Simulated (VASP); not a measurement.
# Ti8Si14Pt (a cell with a defect) in VASP: single point with PBEsol

Aim: the single point of Ti8Si14Pt (a cell with a defect) with PBEsol.

All numbers are computed with VASP 6.6.1; they aren't measurements. Logs are shortened: lines on timing, memory, paths and dates and some standing lists are left out, and cuts for length are marked.

### Step 1. The cell of the first run

The cell holds a defect, 23 atoms: a = 5.950 Å, b = 9.814 Å, c = 9.568 Å, α = 75.75°, β = 53.06°, γ = 51.19°.

### Step 2. Single point, PBEsol

The input, INCAR:

```
ALGO = Normal
EDIFF = 1E-6
ENCUT = 400
GGA = PS
GGA_COMPAT = False
ISIF = 2
ISMEAR = 1
LASPH = True
LCHARG = False
LREAL = False
LWAVE = False
NBANDS = 98
NELM = 120
PREC = Accurate
SIGMA = 0.1
```

The input, KPOINTS:

```
k-points
0
Gamma
  5 3 3
```

The input, POSCAR:

```
Ti8Si14Pt
1.0
    0.0000000000      4.1360883300      4.2779886300
    4.8081252000      0.0000000000      8.5559772700
    4.8081252000      8.2721766700      0.0000000000
Ti Si Pt
8 14 1
Direct
    0.5072060400      0.2451205900      0.2458198400
    0.7584473700      0.3716818700      0.3708381200
    0.5058863000      0.2450658500      0.7482307300
    0.7600638200      0.3690025200      0.8710038900
    0.5060404800      0.7489979300      0.2421467100
    0.7649501700      0.8665382400      0.3772907400
    0.4839754000      0.7510128400      0.7571262000
    0.7575300500      0.8705466800      0.8734500200
    0.8166965100      0.0897643800      0.4209437000
    0.1698998300      0.4154561200      0.0764029700
    0.0921955100      0.2032732700      0.0412453300
    0.4161215300      0.0398163500      0.2110179500
    0.8392322300      0.0783500800      0.9195735100
    0.0974755200      0.2043509000      0.5449627100
    0.4244554000      0.0383646200      0.7010309700
    0.8423834900      0.5761790100      0.4232785700
    0.1615523700      0.9176656900      0.0821890300
    0.0924862700      0.7008897700      0.0477359000
    0.4123581500      0.5381918200      0.2137105600
    0.8516349500      0.5742423300      0.9058422500
    0.1692433900      0.9171595100      0.5788867200
    0.4351692700      0.5341717200      0.7031141400
    0.1222104300      0.6771601000      0.5470528900
```

Potentials or basis: VASP PAW PBE potentials, release 64 (Ti_sv, Si, Pt).

Started as:

```console
$ cat potpaw_PBE.64/Ti_sv/POTCAR potpaw_PBE.64/Si/POTCAR potpaw_PBE.64/Pt/POTCAR > POTCAR
$ mpirun -np 1 vasp_std > vasp.out
```

OUTCAR:

```text
EDIFF = 1E-6
   ENCUT = 400
   GGA = PS
   ISIF = 2
   ISMEAR = 1
   LASPH = True
   LREAL = False
   NELM = 120
   PREC = Accurate

 ion  position               nearest neighbor table
   1  0.507  0.245  0.246-  12 2.53  19 2.53  11 2.56  14 2.56  13 2.72  17 2.72   9 2.73  16 2.76
                            10 2.80
   2  0.758  0.372  0.371-   9 2.52  10 2.56  16 2.57  23 2.60  19 2.73  12 2.75  11 2.75  22 2.77
                            14 2.84
   3  0.506  0.245  0.748-  11 2.55  15 2.55  22 2.56  14 2.59   9 2.72  20 2.73  10 2.74  21 2.74
                            13 2.80
   4  0.760  0.369  0.871-  20 2.53  13 2.55  10 2.56  14 2.69  22 2.73  15 2.76  18 2.77  11 2.78
                            19 2.83
   5  0.506  0.749  0.242-  12 2.53  18 2.53  19 2.56  23 2.69  17 2.75  10 2.77  21 2.80  20 2.80
                             9 2.85  16 2.89
   6  0.765  0.867  0.377-  16 2.55   9 2.55  17 2.56  21 2.56  15 2.70  19 2.71  18 2.75  14 2.79
                            12 2.82  23 2.88
   7  0.484  0.751  0.757-  22 2.53  18 2.53  15 2.57  23 2.66  13 2.70  17 2.73  20 2.75  16 2.76
                            21 2.78
   8  0.758  0.871  0.873-  13 2.56  20 2.57  21 2.57  17 2.58  11 2.77  23 2.77  12 2.80  15 2.80
                            22 2.81  18 2.83
   9  0.817  0.090  0.421-  15 2.49   2 2.52   6 2.55  12 2.58   3 2.72   1 2.73  21 2.77  17 2.82
[... 13 lines left out ...]
  16  0.842  0.576  0.423-  22 2.47  19 2.50   6 2.55   2 2.57   7 2.76   1 2.76  21 2.82  10 2.87
                             5 2.89  23 3.15  23 3.19
  17  0.162  0.918  0.082-  11 2.53  18 2.53   6 2.56   8 2.58  13 2.68   1 2.72   7 2.73   5 2.75
                             9 2.82  20 2.86
  18  0.092  0.701  0.048-  10 2.51   7 2.53  17 2.53   5 2.53  19 2.70   6 2.75   4 2.77  12 2.81
                             8 2.83  22 2.85
  19  0.412  0.538  0.214-  16 2.50   1 2.53   5 2.56  20 2.65  18 2.70   6 2.71   2 2.73  23 2.75
                            11 2.81   4 2.83
  20  0.852  0.574  0.906-   4 2.53  22 2.56   8 2.57  19 2.65  10 2.73   3 2.73   7 2.75   5 2.80
                            17 2.86  23 3.01
  21  0.169  0.917  0.579-  14 2.54   6 2.56   8 2.57  23 2.65   3 2.74   9 2.77   7 2.78   5 2.80
                            13 2.82  16 2.82  12 3.15
  22  0.435  0.534  0.703-  16 2.47   7 2.53   3 2.56  20 2.56  23 2.59   4 2.73  14 2.75   2 2.77
                             8 2.81  18 2.85
  23  0.122  0.677  0.547-  22 2.59   2 2.60  21 2.65   7 2.66   5 2.69  19 2.75   8 2.77   6 2.88
                            15 2.96  20 3.01  16 3.15  16 3.19

  LATTYP: Found a base centered monoclinic cell.
 ALAT       =    11.9009938200
 B/A-ratio  =     0.8080207876
 C/A-ratio  =     0.4999999994
 COS(beta)  =    -0.0337196708

  Lattice vectors:

 A1 = (   4.8081252000,   4.1360883400,  -4.2779886300)
 A2 = (  -4.8081252000,   4.1360883300,  -4.2779886400)
 A3 = (   0.0000000000,   4.1360883300,   4.2779886300)

Analysis of symmetry for initial positions (statically):
[... 202 lines left out ...]
   ISMEAR =     1;   SIGMA  =   0.10  broadening in eV -4-tet -1-fermi 0-gaus
   EFERMI_NEDOS =   21; number of points for ismear=-14 and -15
   IALGO  =     38    algorithm
   IMIX   =      4    mixing-type and parameters
     AMIX     =   0.40;   BMIX     =  1.00
     AMIX_MAG =   1.60;   BMIX_MAG =  1.00
  volume/ion in A,a.u.               =      14.80        99.85
  Fermi-wavevector in a.u.,A,eV,Ry     =   1.278276  2.415592 22.231791  1.633991
  Thomas-Fermi vector in A             =   2.410828
   LORBIT       =      0    0 simple, 1 ext, 2 COOP (PROOUT), +10 PAW based schemes
   GGA     = PS    functional components
   LHFCALC =     F    Hartree Fock is set to
   AEXX    =    0.0000 exact exchange contribution
   IVDW    =     0    specifies the selected vdW correction
   LEPSILON=     F    determine dielectric tensor
   LRPA    =     F    only Hartree local field effects (RPA)
 non-spin polarized calculation
 Methfessel and Paxton  Order N= 1 SIGMA  =   0.10
  energy-cutoff  :      400.00
  volume of cell :      340.30
 maximum number of plane-waves:      6211
   NGX = 19   NGY = 33   NGZ = 31

 number of electron     161.9999997 magnetization

 Free energy of the ion-electron system (eV)
  ---------------------------------------------------
  ext. energy  EPLUGINS =         0.00000000
  ---------------------------------------------------
  free energy    TOTEN  =      -166.91891157 eV

  energy without entropy =     -166.92327419  energy(sigma->0) =     -166.92036578

 E-fermi :   9.4877     XC(G=0): -11.6638

 val. band max:        9.4627024782   @ k =  -0.2000  -0.3333   0.3333
 cond. band min:       9.4890711241   @ k =   0.2000  -0.0000   0.3333
 fundamental gap:      0.0263686459
 Fermi energy:         9.4876871211

 k-point     1 :       0.0000    0.0000    0.0000
  band No.  band energies     occupation
      1     -46.8502      2.00000
      2     -46.8165      2.00000
      3     -46.7305      2.00000
      4     -46.7094      2.00000
      5     -46.6910      2.00000
      6     -46.6445      2.00000
[... 2197 lines left out ...]
     92      11.1354     -0.00000
     93      11.2510     -0.00000
 [bands above 93 left out]

------------------------ aborting loop because EDIFF is reached ----------------------------------------

  FORCE on cell =-STRESS in cart. coord.  units (eV):
  Direction    XX          YY          ZZ          XY          YZ          ZX
  --------------------------------------------------------------------------------------
  -------------------------------------------------------------------------------------
  Total       -6.5752557    -10.4456379     -3.3827465     -0.6485431      1.4358313      2.7613182
  in kB      -30.9569407    -49.1790754    -15.9262983     -3.0534036      6.7600330     13.0005534
  external PRESSURE =     -32.0207715 kB  Pullay stress =       0.0000000 kB

 VOLUME and BASIS-vectors are now :
 -----------------------------------------------------------------------------
  energy-cutoff  :      400.00
  volume of cell :      340.30
      direct lattice vectors                 reciprocal lattice vectors
     0.000000000  4.136088330  4.277988630    -0.207981273  0.120887167  0.116877356
     4.808125200  0.000000000  8.555977270     0.103990637 -0.060443583  0.058438678
     4.808125200  8.272176670  0.000000000     0.103990637  0.060443583 -0.058438678

 POSITION                                       TOTAL-FORCE (eV/Angst)
 -----------------------------------------------------------------------------------
      2.36050      4.13131      4.26707        -0.041896     -0.014509     -0.003281
      3.57013      6.20464      6.42473         0.074264     -0.039429      0.029103
      4.77589      8.28189      4.26095         0.002094      0.028557     -0.000693
      5.96211     10.34879      6.40872         0.021245      0.001653     -0.039820
      4.76555      4.09611      8.57324         0.023571      0.025079     -0.062856
      5.98049      6.28492     10.68653        -0.007243      0.051714     -0.000739
[... 15 lines left out ...]
      5.94903      7.61618      6.43201         0.013105     -0.052002     -0.004699
      5.88617      5.03079      6.31658         0.018136      0.001021      0.080488
 -----------------------------------------------------------------------------------
    total drift:                                0.000014     -0.000575      0.000599

  FREE ENERGIE OF THE ION-ELECTRON SYSTEM (eV)
  ---------------------------------------------------
  free  energy   TOTEN  =      -166.9189115735 eV

  energy  without entropy=     -166.9232741861  energy(sigma->0) =     -166.92036578
```

OSZICAR:

```text
N       E                     dE             d eps       ncg     rms          rms(c)
DAV:   1     0.171476797802E+04    0.17148E+04   -0.63218E+04  4508   0.148E+03
DAV:   2     0.868359327869E+02   -0.16279E+04   -0.15779E+04  4508   0.485E+02
DAV:   3    -0.154440712825E+03   -0.24128E+03   -0.23259E+03  6542   0.164E+02
[... 12 lines left out ...]
DAV:  16    -0.166918919039E+03    0.63403E-04   -0.52844E-04  5992   0.173E-01    0.332E-02
DAV:  17    -0.166918911756E+03    0.72823E-05   -0.76176E-05  6424   0.512E-02    0.125E-02
DAV:  18    -0.166918913118E+03   -0.13612E-05   -0.25677E-05  6384   0.346E-02    0.115E-02
DAV:  19    -0.166918911311E+03    0.18067E-05   -0.10463E-05  4952   0.250E-02    0.301E-03
DAV:  20    -0.166918911574E+03   -0.26268E-06   -0.11284E-06  3120   0.654E-03
   1 F= -.16691891E+03 E0= -.16692037E+03  d E =0.436261E-02
```

Wall time 50 min (1 thread of Intel Xeon 8259CL, shared host); peak memory 0.59 GiB.

What came out:

| Item | Value |
| --- | --- |
| Free energy | -166.9189 eV |
| Pressure | -3.2 GPa |
| Largest force | 0.089 eV/Å |
| Band gap on the k mesh | zero (bands 81 and 82 overlap by 0.35 eV) |

Forces on the atoms (eV/Å):
```
Ti  -0.042 -0.015 -0.003
Ti   0.074 -0.039  0.029
Ti   0.002  0.029 -0.001
Ti   0.021  0.002 -0.040
Ti   0.024  0.025 -0.063
Ti  -0.007  0.052 -0.001
Ti  -0.012  0.011  0.061
Ti  -0.056 -0.028 -0.002
Si  -0.012 -0.017  0.001
Si   0.000  0.030 -0.001
Si   0.002 -0.029 -0.004
Si   0.003  0.024  0.005
Si   0.001 -0.021  0.000
Si  -0.005 -0.031 -0.003
Si  -0.034  0.054 -0.006
Si   0.011 -0.027 -0.005
Si  -0.001  0.028 -0.002
Si  -0.004 -0.028  0.007
Si   0.042  0.054  0.016
Si   0.005 -0.039  0.012
Si  -0.042  0.018 -0.075
Si   0.013 -0.052 -0.005
Pt   0.018  0.001  0.080
```

Caveat: the PAW data sets were made with another functional, which shifts forces and pressure a little; spin-orbit coupling is left out, which moves the levels of the heavy elements.

The gap in the log of VASP goes by the Fermi energy; the results here count the filled bands.